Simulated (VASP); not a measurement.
# CsH (P6_3/mmc) in VASP: further runs

The runs below take CsH through single point, with PBE.

Program: VASP 6.6.1. These are calculated values, not measurements. Logs are shortened: lines on timing, memory, paths and dates and some standing lists are left out, and cuts for length are marked.

### Step 1. The cell of the first run

It takes space group P6_3/mmc (No. 194, hexagonal). The conventional cell has a = 5.339 Å, b = 5.339 Å, c = 6.352 Å, α = 90.00°, β = 90.00°, γ = 120.00°. Within 4.1 Å of Cs (site symmetry -6m2) lie 5 H at 3.08 to 3.18 Å. H (site symmetry -6m2) has 5 Cs at 3.08 to 3.18 Å within 4.1 Å.

### Step 2. Single point, PBE

The input, INCAR:

```
ALGO = Normal
EDIFF = 1E-6
ENCUT = 500
GGA = PE
GGA_COMPAT = False
ISIF = 2
ISMEAR = 0
LASPH = True
LCHARG = False
LREAL = False
LWAVE = False
NBANDS = 18
NELM = 120
PREC = Accurate
SIGMA = 0.01
```

The input, KPOINTS:

```
k-points
0
Gamma
  6 6 2
```

The input, POSCAR:

```
CsH
1.0
    5.3393688954      0.0000000000      0.0000000000
   -2.6696844477      4.6240291035      0.0000000000
    0.0000000000      0.0000000000      6.3515750746
Cs H
2 2
Direct
    0.3333333333      0.6666666667      0.2500000000
    0.6666666667      0.3333333333      0.7500000000
    0.6666666667      0.3333333333      0.2500000000
    0.3333333333      0.6666666667      0.7500000000
```

Potentials or basis: VASP PAW PBE potentials, release 64 (Cs_sv, H).

Launch:

```bash
$ cat potpaw_PBE.64/Cs_sv/POTCAR potpaw_PBE.64/H/POTCAR > POTCAR
$ mpirun -np 1 vasp_std > vasp.out
```

OUTCAR:

```text
EDIFF = 1E-6
   ENCUT = 500
   GGA = PE
   ISIF = 2
   ISMEAR = 0
   LASPH = True
   LREAL = False
   NELM = 120
   PREC = Accurate

 ion  position               nearest neighbor table
   1  0.333  0.667  0.250-
   2  0.667  0.333  0.750-
   3  0.667  0.333  0.250-
   4  0.333  0.667  0.750-

  LATTYP: Found a hexagonal cell.
 ALAT       =     5.3393688954
 C/A-ratio  =     1.1895741237

  Lattice vectors:

 A1 = (   5.3393688954,   0.0000000000,   0.0000000000)
 A2 = (  -2.6696844477,   4.6240291035,   0.0000000000)
 A3 = (   0.0000000000,   0.0000000000,   6.3515750746)

Analysis of symmetry for initial positions (statically):
=====================================================================
 Subroutine PRICEL returns:
 Original cell was already a primitive cell.

 Routine SETGRP: Setting up the symmetry group for a
 hexagonal supercell.

 Subroutine GETGRP returns: Found 24 space group operations
 (whereof 12 operations were pure point group operations)
 out of a pool of 24 trial point group operations.

The static configuration has the point symmetry D_3d.
 The point group associated with its full space group is D_6h.

Analysis of symmetry for dynamics (positions and initial velocities):
=====================================================================
 Subroutine PRICEL returns:
 Original cell was already a primitive cell.

 Routine SETGRP: Setting up the symmetry group for a
 hexagonal supercell.

 Subroutine GETGRP returns: Found 24 space group operations
 (whereof 12 operations were pure point group operations)
 out of a pool of 24 trial point group operations.

The dynamic configuration has the point symmetry D_3d.
 The point group associated with its full space group is D_6h.

 Subroutine INISYM returns: Found 24 space group operations
 (whereof 12 operations are pure point group operations),
 and found     1 'primitive' translations

----------------------------------------------------------------------------------------

                                     Primitive cell

  volume of cell :     156.8166

  direct lattice vectors                    reciprocal lattice vectors
     5.339368895  0.000000000  0.000000000     0.187288052  0.108130807  0.000000000
    -2.669684448  4.624029103  0.000000000     0.000000000  0.216261615  0.000000000
     0.000000000  0.000000000  6.351575075     0.000000000  0.000000000  0.157441263

  length of vectors
     5.339368895  5.339368895  6.351575075     0.216261615  0.216261615  0.157441263

  position of ions in fractional coordinates (direct lattice)
     0.333333333  0.666666667  0.250000000
     0.666666667  0.333333333  0.750000000
     0.666666667  0.333333333  0.250000000
     0.333333333  0.666666667  0.750000000

  ion indices of the primitive-cell ions
   primitive index   ion index
                 1           1
                 2           2
                 3           3
                 4           4

----------------------------------------------------------------------------------------

 KPOINTS: k-points

Automatic generation of k-mesh.
 Grid dimensions read from file:
 generate k-points for:    6    6    2

 Generating k-lattice:

  Cartesian coordinates                     Fractional coordinates (reciprocal lattice)
     0.031214675  0.018021801  0.000000000     0.166666667  0.000000000  0.000000000
     0.000000000  0.036043602  0.000000000     0.000000000  0.166666667  0.000000000
     0.000000000  0.000000000  0.078720631     0.000000000  0.000000000  0.500000000

  Length of vectors
     0.036043602  0.036043602  0.078720631

  Shift w.r.t. Gamma in fractional coordinates (k-lattice)
     0.000000000  0.000000000  0.000000000

 Subroutine IBZKPT returns following result:
 ===========================================

 Found     14 irreducible k-points:

 Following reciprocal coordinates:
            Coordinates               Weight
  0.000000  0.000000  0.000000      1.000000
  0.166667  0.000000  0.000000      6.000000
  0.333333 -0.000000  0.000000      6.000000
  0.500000 -0.000000  0.000000      3.000000
  0.166667  0.166667  0.000000      6.000000
  0.333333  0.166667  0.000000     12.000000
  0.333333  0.333333  0.000000      2.000000
  0.000000  0.000000  0.500000      1.000000
  0.166667  0.000000  0.500000      6.000000
  0.333333 -0.000000  0.500000      6.000000
  0.500000 -0.000000  0.500000      3.000000
  0.166667  0.166667  0.500000      6.000000
  0.333333  0.166667  0.500000     12.000000
  0.333333  0.333333  0.500000      2.000000
   k-points           NKPTS =     14   k-points in BZ     NKDIM =     14   number of bands    NBANDS=     18
   number of dos      NEDOS =    301   number of ions     NIONS =      4
   total plane-waves  NPLWV =  76800
   dimension x,y,z NGX =    40 NGY =   40 NGZ =   48
   dimension x,y,z NGXF=    80 NGYF=   80 NGZF=   96
   ions per type =               2   2
   NGX,Y,Z   is equivalent  to a cutoff of  12.45, 12.45, 12.56 a.u.
   NGXF,Y,Z  is equivalent  to a cutoff of  24.91, 24.91, 25.13 a.u.
 SYSTEM =  unknown system
   PREC   = accura    normal or accurate (medium, high low for compatibility)
   ISTART =      0    job   : 0-new  1-cont  2-samecut
   ICHARG =      2    charge: 1-file 2-atom 10-const
   ISPIN  =      1    spin polarized calculation?
   LNONCOLLINEAR =      F non collinear calculations
   LSORBIT =      F    spin-orbit coupling
   LASPH  =      T    aspherical Exc in radial PAW
   ENCUT  =  500.0 eV  36.75 Ry    6.06 a.u.   9.73  9.73 11.58*2*pi/ulx,y,z
   NELM   =    120;   NELMIN=  2; NELMDL= -5     # of ELM steps
   EDIFF  = 0.1E-05   stopping-criterion for ELM
   LREAL  =      F    real-space projection
   EDIFFG = 0.1E-04   stopping-criterion for IOM
   NSW    =      0    number of steps for IOM
   IBRION =     -1    ionic relax: 0-MD 1-quasi-New 2-CG
   NFREE  =      0    steps in history (QN), initial steepest desc. (CG)
   ISIF   =      2    stress and relaxation
   ISYM   =      2    0-nonsym 1-usesym 2-fastsym
   POTIM  = 0.5000    time-step for ionic-motion
   TEBEG  =    0.0;   TEEND  =   0.0 temperature during run
   PSTRESS=    0.0 pullay stress
   NELECT =      20.0000    total number of electrons
   NUPDOWN=      -1.0000    fix difference up-down
   EMIN   =  10.00;   EMAX   =-10.00  energy-range for DOS
   EFERMI =   0.00;   METHOD = LEGACY
   ISMEAR =     0;   SIGMA  =   0.01  broadening in eV -4-tet -1-fermi 0-gaus
   EFERMI_NEDOS =   21; number of points for ismear=-14 and -15
   IALGO  =     38    algorithm
   IMIX   =      4    mixing-type and parameters
     AMIX     =   0.40;   BMIX     =  1.00
     AMIX_MAG =   1.60;   BMIX_MAG =  1.00
  volume/ion in A,a.u.               =      39.20       264.56
  Fermi-wavevector in a.u.,A,eV,Ry     =   0.824051  1.557231  9.239177  0.679060
  Thomas-Fermi vector in A             =   1.935669
   LORBIT       =      0    0 simple, 1 ext, 2 COOP (PROOUT), +10 PAW based schemes
   GGA     = PE    functional components
   LHFCALC =     F    Hartree Fock is set to
   AEXX    =    0.0000 exact exchange contribution
   IVDW    =     0    specifies the selected vdW correction
   LEPSILON=     F    determine dielectric tensor
   LRPA    =     F    only Hartree local field effects (RPA)
 non-spin polarized calculation
 Gauss-broadening in eV      SIGMA  =   0.01
  energy-cutoff  :      500.00
  volume of cell :      156.82
 maximum number of plane-waves:      3996
 NGX is ok and might be reduce to    40
   NGX = 19   NGY = 19   NGZ = 23

 number of electron      19.9999997 magnetization

 Free energy of the ion-electron system (eV)
  ---------------------------------------------------
  ext. energy  EPLUGINS =         0.00000000
  ---------------------------------------------------
  free energy    TOTEN  =        -8.98184066 eV

  energy without entropy =       -8.98184066  energy(sigma->0) =       -8.98184066

 E-fermi :  -0.5843     XC(G=0):  -6.3455

 val. band max:       -0.6351723723   @ k =   0.3333   0.3333   0.5000
 cond. band min:       2.3347203944   @ k =   0.3333  -0.0000   0.0000
 fundamental gap:      2.9698927668
 Fermi energy:        -0.5843175757

 k-point     1 :       0.0000    0.0000    0.0000
  band No.  band energies     occupation
      1     -21.8845      2.00000
      2     -21.7909      2.00000
      3      -8.9931      2.00000
      4      -8.7330      2.00000
      5      -8.7330      2.00000
      6      -8.5227      2.00000
[... 10 lines left out ...]
     17       4.6678      0.00000
     18       5.0812      0.00000

 k-point     2 :       0.1667    0.0000    0.0000
  band No.  band energies     occupation
      1     -21.8774      2.00000
      2     -21.7948      2.00000
      3      -8.9549      2.00000
      4      -8.7720      2.00000
      5      -8.7569      2.00000
      6      -8.5746      2.00000
[... 10 lines left out ...]
     17       4.9267      0.00000
     18       5.0972      0.00000

 k-point     3 :       0.3333   -0.0000    0.0000
  band No.  band energies     occupation
      1     -21.8600      2.00000
      2     -21.8060      2.00000
      3      -8.8567      2.00000
      4      -8.8526      2.00000
      5      -8.7992      2.00000
      6      -8.6683      2.00000
[... 10 lines left out ...]
     17       5.5383      0.00000
     18       6.0940      0.00000

 k-point     4 :       0.5000   -0.0000    0.0000
  band No.  band energies     occupation
      1     -21.8469      2.00000
      2     -21.8159      2.00000
      3      -8.8942      2.00000
      4      -8.8184      2.00000
      5      -8.7780      2.00000
      6      -8.7105      2.00000
[... 165 lines left out ...]
      4      -8.9472      2.00000
      5      -8.6628      2.00000
      6      -8.6628      2.00000
[... 10 lines left out ...]
     17       6.2527      0.00000
     18       6.2528      0.00000

 k-point    13 :       0.3333    0.1667    0.5000
  band No.  band energies     occupation
      1     -21.8310      2.00000
      2     -21.8310      2.00000
      3      -9.0216      2.00000
      4      -9.0216      2.00000
      5      -8.6937      2.00000
      6      -8.6937      2.00000
[... 10 lines left out ...]
     17       6.0582      0.00000
     18       6.0582      0.00000

 k-point    14 :       0.3333    0.3333    0.5000
  band No.  band energies     occupation
      1     -21.8301      2.00000
      2     -21.8301      2.00000
      3      -9.0306      2.00000
      4      -9.0306      2.00000
      5      -8.7275      2.00000
      6      -8.7275      2.00000
[... 10 lines left out ...]
     17       5.3728      0.00000
     18       5.3728      0.00000

------------------------ aborting loop because EDIFF is reached ----------------------------------------

  FORCE on cell =-STRESS in cart. coord.  units (eV):
  Direction    XX          YY          ZZ          XY          YZ          ZX
  --------------------------------------------------------------------------------------
  -------------------------------------------------------------------------------------
  Total        0.0335715      0.0335715      0.4939002      0.0000000      0.0000000     -0.0000000
  in kB        0.3429964      0.3429964      5.0461229      0.0000000      0.0000000     -0.0000000
  external PRESSURE =       1.9107052 kB  Pullay stress =       0.0000000 kB

 VOLUME and BASIS-vectors are now :
 -----------------------------------------------------------------------------
  energy-cutoff  :      500.00
  volume of cell :      156.82
      direct lattice vectors                 reciprocal lattice vectors
     5.339368895  0.000000000  0.000000000     0.187288052  0.108130807  0.000000000
    -2.669684448  4.624029103  0.000000000     0.000000000  0.216261615  0.000000000
     0.000000000  0.000000000  6.351575075     0.000000000  0.000000000  0.157441263

 POSITION                                       TOTAL-FORCE (eV/Angst)
 -----------------------------------------------------------------------------------
     -0.00000      3.08269      1.58789         0.000000     -0.000000      0.000000
      2.66968      1.54134      4.76368        -0.000000      0.000000      0.000000
      2.66968      1.54134      1.58789        -0.000000      0.000000      0.000000
     -0.00000      3.08269      4.76368        -0.000000      0.000000      0.000000
 -----------------------------------------------------------------------------------
    total drift:                               -0.000000      0.000000     -0.000000

  FREE ENERGIE OF THE ION-ELECTRON SYSTEM (eV)
  ---------------------------------------------------
  free  energy   TOTEN  =        -8.9818406561 eV

  energy  without entropy=       -8.9818406561  energy(sigma->0) =       -8.98184066
```

It took 43 s on 1 thread of Intel Xeon 8481C, shared host; peak memory 0.25 GiB.

What came out:

```
Free energy            : -8.9818 eV
Pressure               : 0.2 GPa
Band gap on the k mesh : 2.97 eV (least direct gap 3.07 eV)
```

Stress tensor (GPa, compression positive):
```
0.03 0.00 0.00
0.00 0.03 0.00
0.00 0.00 0.50
```

Caveat: the k points lie up to 0.49 Å⁻¹ apart; spin-orbit coupling is left out, which moves the levels of the heavy elements.

### Step 3. Single point, PBE

The input, INCAR:

```
SYSTEM = CsH
ALGO = Normal ; EDIFF = 1E-6
ENCUT = 500 ; GGA = PE
GGA_COMPAT = .False. ; ISIF = 2
ISMEAR = 0 ; LASPH = .True.
LCHARG = .True. ; LELF = .True.
LREAL = .False. ; LVHAR = .True.
LWAVE = .False. ; NBANDS = 18
NELM = 120 ; PREC = Accurate
SIGMA = 0.01
```

The input, KPOINTS:

```
k-points
0
Gamma
  6 6 2
  0 0 0
```

POSCAR is that of step 2.

Potentials or basis: VASP PAW PBE potentials, release 64 (Cs_sv, H).

Launch:

```bash
$ cat potpaw_PBE.64/Cs_sv/POTCAR potpaw_PBE.64/H/POTCAR > POTCAR
$ mpirun -np 1 vasp_std > vasp.out
```

Wall time 61 s (1 thread of Intel Xeon 8481C, shared host); peak memory 0.25 GiB.

It converged, with:

```yaml
Free_energy: -8.9818 eV
Pressure: 0.2 GPa
Band_gap_on_the_k_mesh: 2.97 eV (least direct gap 3.07 eV)
```

Stress tensor (GPa, compression positive):
```
0.03 0.00 0.00
0.00 0.03 0.00
0.00 0.00 0.50
```

Levels at points of the mesh, in eV from the valence-band top:
```csv
k point,band 6,band 7,band 8,band 9,band 10,band 11,band 12,band 13,band 14,band 15
"(0.00, 0.00, 0.00)",-7.89,-7.89,-7.73,-1.30,-0.78,4.18,4.47,4.47,5.27,5.27
"(0.50, 0.00, 0.00)",-8.08,-7.94,-7.87,-0.57,-0.45,3.01,3.94,4.57,5.07,5.78
"(0.00, 0.00, 0.50)",-7.99,-7.99,-7.99,-0.59,-0.59,4.22,4.22,4.25,4.25,4.25
"(0.50, 0.00, 0.50)",-8.03,-7.82,-7.82,-0.08,-0.08,2.99,2.99,4.87,4.87,5.29
```

Caveat: the k points lie up to 0.49 Å⁻¹ apart; spin-orbit coupling is left out, which moves the levels of the heavy elements.
